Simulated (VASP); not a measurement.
# InGa2N3 (I4/mmm) in VASP: notebook, part 2 of 2

VASP 6.6.1.

## Step 3: Relaxation of cell and atoms, PBE, collinear spin

This run uses another cell than the first one, of 21.06 Å³/atom.

Input file INCAR:

```
SYSTEM = InGa2N3
PREC = Accurate
ENCUT = 600
EDIFF = 1E-6
ISMEAR = 0
SIGMA = 0.1
LREAL = .FALSE.
LASPH = .TRUE.
NELM = 150
ALGO = Normal
ISIF = 3
LWAVE = .FALSE.
LCHARG = .FALSE.
ISPIN = 2
MAGMOM = 0 0 0 2.29 0 0
LORBIT = 11
GGA = PE
IBRION = 2
NSW = 100
EDIFFG = -0.01
KPAR = 4
```

Input file KPOINTS:

```
Automatic mesh
0
G
  10 10 10
  0 0 0
```

Input file POSCAR:

```
InGa2N3
1.0
   -3.0356461585      3.0356461585      3.4275739345
    3.0356461585     -3.0356461585      3.4275739345
    3.0356461585      3.0356461585     -3.4275739345
In Ga N
1 2 3
Direct
    0.5000000000      0.5000000000      0.0000000000
    0.7500000000      0.2500000000      0.5000000000
    0.2500000000      0.7500000000      0.5000000000
    0.0000000000      0.0000000000      0.0000000000
    0.5000000000      0.0000000000      0.5000000000
    0.0000000000      0.5000000000      0.5000000000
```

Potentials or basis: VASP PAW PBE potentials, release 64 (In_d, Ga_d, N).

Started as:

```
> cat potpaw_PBE.64/In_d/POTCAR potpaw_PBE.64/Ga_d/POTCAR potpaw_PBE.64/N/POTCAR > POTCAR
> mpirun -np 4 vasp_std > vasp.out
```

OUTCAR:

```text
SYSTEM = InGa2N3
   PREC = Accurate
   ENCUT = 600
   EDIFF = 1E-6
   ISMEAR = 0
   LREAL = .FALSE.
   LASPH = .TRUE.
   NELM = 150
   ISIF = 3
   ISPIN = 2
   LORBIT = 11
   GGA = PE
   IBRION = 2
   NSW = 100
   EDIFFG = -0.01

 ion  position               nearest neighbor table
   1  0.500  0.500  0.000-
   2  0.750  0.250  0.500-   5 1.71   6 1.71
   3  0.250  0.750  0.500-   5 1.71   6 1.71
   4  0.000  0.000  0.000-
   5  0.500  0.000  0.500-   2 1.71   3 1.71
   6  0.000  0.500  0.500-   2 1.71   3 1.71

  LATTYP: Found a body centered tetragonal cell.
 ALAT       =     6.0712923170
 C/A-ratio  =     1.1291085178

  Lattice vectors:

 A1 = (  -3.0356461585,   3.0356461585,   3.4275739345)
 A2 = (   3.0356461585,  -3.0356461585,   3.4275739345)
 A3 = (   3.0356461585,   3.0356461585,  -3.4275739345)

Analysis of symmetry for initial positions (statically):
=====================================================================
 Subroutine PRICEL returns:
 Original cell was already a primitive cell.

 Routine SETGRP: Setting up the symmetry group for a
 body centered tetragonal supercell.

 Subroutine GETGRP returns: Found 16 space group operations
 (whereof 16 operations were pure point group operations)
 out of a pool of 16 trial point group operations.

The static configuration has the point symmetry D_4h.

Analysis of symmetry for dynamics (positions and initial velocities):
=====================================================================
 Subroutine PRICEL returns:
 Original cell was already a primitive cell.

 Routine SETGRP: Setting up the symmetry group for a
 body centered tetragonal supercell.

 Subroutine GETGRP returns: Found 16 space group operations
 (whereof 16 operations were pure point group operations)
 out of a pool of 16 trial point group operations.

The dynamic configuration has the point symmetry D_4h.

Analysis of structural, dynamic, and magnetic symmetry:
[... 159 lines left out ...]
--------------------------------------- Ionic step        1  -------------------------------------------

 number of electron      53.9999989 magnetization       2.0108514

 Free energy of the ion-electron system (eV)
  ---------------------------------------------------
  ext. energy  EPLUGINS =         0.00000000
  ---------------------------------------------------
  free energy    TOTEN  =       -24.93604074 eV

  energy without entropy =      -24.92974795  energy(sigma->0) =      -24.93289434

------------------------ aborting loop because EDIFF is reached ----------------------------------------

  FORCE on cell =-STRESS in cart. coord.  units (eV):
  Direction    XX          YY          ZZ          XY          YZ          ZX
  --------------------------------------------------------------------------------------
  -------------------------------------------------------------------------------------
  Total        0.0966592      0.0966592     -0.4104160      0.0000000     -0.0000000      0.0000000
  in kB        1.2257573      1.2257573     -5.2045813      0.0000000     -0.0000000      0.0000000
  external PRESSURE =      -0.9176889 kB  Pullay stress =       0.0000000 kB
[... 147 lines left out ...]
--------------------------------------- Ionic step        5  -------------------------------------------

 number of electron      53.9999985 magnetization       2.0102281

 Free energy of the ion-electron system (eV)
  ---------------------------------------------------
  ext. energy  EPLUGINS =         0.00000000
  ---------------------------------------------------
  free energy    TOTEN  =       -24.93686152 eV

  energy without entropy =      -24.93058737  energy(sigma->0) =      -24.93372445

 E-fermi :   2.7365     XC(G=0):  -8.8414

 val. band max:        2.7320518270   @ k =   0.5000   0.1000   0.0000
 cond. band min:       2.7393205059   @ k =   0.4000  -0.0000   0.0000
 fundamental gap:      0.0072686789
 Fermi energy:         2.7364645750

 spin component 1

 k-point     1 :       0.0000    0.0000    0.0000
  band No.  band energies     occupation
      1     -15.1781      1.00000
      2     -13.6490      1.00000
      3     -13.0635      1.00000
      4     -13.0577      1.00000
      5     -13.0565      1.00000
      6     -13.0477      1.00000
[... 853 lines left out ...]
     32       6.5053      0.00000
     33       6.6081      0.00000

 [... further k-points ...]

 spin component 2

 k-point     1 :       0.0000    0.0000    0.0000
  band No.  band energies     occupation
      1     -15.1453      1.00000
      2     -13.6567      1.00000
      3     -13.0813      1.00000
      4     -13.0756      1.00000
      5     -13.0746      1.00000
      6     -13.0650      1.00000
[... 888 lines left out ...]
  FREE ENERGIE OF THE ION-ELECTRON SYSTEM (eV)
  ---------------------------------------------------
  free  energy   TOTEN  =       -24.9368615218 eV

  energy  without entropy=      -24.9305873744  energy(sigma->0) =      -24.93372445

 reached required accuracy - stopping structural energy minimisation

 total charge

# of ion       s       p       d       tot
------------------------------------------
    1        1.124   0.237   9.846  11.208
    2        0.871   0.903  10.135  11.909
    3        0.871   0.903  10.135  11.909
    4        1.350   1.957   0.000   3.307
    5        1.240   2.473   0.000   3.713
    6        1.240   2.473   0.000   3.713
--------------------------------------------------
tot          6.696   8.948  30.117  45.761

 magnetization (x)

# of ion       s       p       d       tot
------------------------------------------
    1        0.020  -0.049   0.000  -0.029
    2       -0.016  -0.020  -0.006  -0.041
    3       -0.016  -0.020  -0.006  -0.041
    4        0.032   1.440   0.000   1.472
    5       -0.005   0.056   0.000   0.051
    6       -0.005   0.056   0.000   0.051
--------------------------------------------------
tot          0.012   1.463  -0.011   1.464
```

Run time: 9.8 min. Hardware: 4 MPI ranks of Intel Xeon 6975P-C (Granite Rapids), shared host; peak memory 1 GiB.

Results:

| Property | Result |
| --- | --- |
| Free energy | -24.9369 eV |
| Relaxed volume | 21.18 Å³/atom |
| Relaxed cell | a = 5.502 Å, b = 5.502 Å, c = 5.502 Å, α = 112.76°, β = 112.76°, γ = 103.08° |
| Space group after relaxing (to 0.1 Å) | I4/mmm (No. 139) |
| Energy gained by relaxing | 0.1 meV/atom |
| Ionic steps | 5 |
| Pressure after relaxing | 0.0 GPa |
| Band gap on the k mesh | zero (filled and empty bands overlap) |
| Net moment | 2.01 μB per cell |
| Site moments | In -0.03; Ga -0.04; N +1.47, +0.05 (each value once) μB |
| Valence electrons inside the program's atomic spheres | In 11.21; Ga 11.91; N 3.31, 3.71 (each value once) |

Step by step:
| step | energy change (eV) | largest force (eV/Å) | pressure (GPa) | volume (Å³) |
| --- | --- | --- | --- | --- |
| 1 | 0.0000 | 0.0000 | -0.09 | 126.34 |
| 2 | 0.0002 | 0.0000 | 0.37 | 126.12 |
| 3 | -0.0003 | 0.0000 | 0.11 | 126.25 |
| 4 | -0.0005 | 0.0000 | 0.11 | 126.45 |
| 5 | -0.0008 | 0.0000 | 0.05 | 127.07 |

Final structure:
```yaml
crystal:
  lattice:
    - [-3.04665, 3.04665, 3.42239]
    - [3.04665, -3.04665, 3.42239]
    - [3.04665, 3.04665, -3.42239]
  atoms:
    - { symbol: In, position: [0.50000, 0.50000, 0.00000] }
    - { symbol: Ga, position: [0.75000, 0.25000, 0.50000] }
    - { symbol: Ga, position: [0.25000, 0.75000, 0.50000] }
    - { symbol: N, position: [0.00000, 0.00000, 0.00000] }
    - { symbol: N, position: [0.50000, 0.00000, 0.50000] }
    - { symbol: N, position: [0.00000, 0.50000, 0.50000] }
```

Levels at points of the mesh, in eV from the Fermi level:
Spin up:
```
           k point  band 25  band 26  band 27  band 28  band 29  band 30  band 31  band 32
(0.00, 0.00, 0.00)    -3.05    -2.18    -1.06    -1.06     0.78     1.07     1.07     3.05
(0.50, 0.00, 0.00)    -2.32    -1.95    -1.16    -1.10     0.78     2.18     2.77     2.99
(0.50, 0.50, 0.00)    -2.50    -2.30    -1.67    -0.60    -0.11     0.78     2.52     3.52
(0.50, 0.50, 0.50)    -2.41    -2.15    -1.02    -1.02     0.94     2.23     3.09     3.09
```
Spin down:
```csv
k point,band 24,band 25,band 26,band 27,band 28,band 29
"(0.00, 0.00, 0.00)",-2.37,-2.37,-0.64,0.70,0.86,0.86
"(0.50, 0.00, 0.00)",-2.60,-1.56,0.34,0.68,0.88,1.61
"(0.50, 0.50, 0.00)",-1.74,-1.54,-0.99,-0.59,1.00,1.66
"(0.50, 0.50, 0.50)",-1.81,-1.81,-0.76,0.86,1.58,1.58
```

Caveat: spin-orbit coupling is left out, which moves the levels of the heavy elements.

The gap in the log of VASP goes by the Fermi energy; the results here count the filled bands.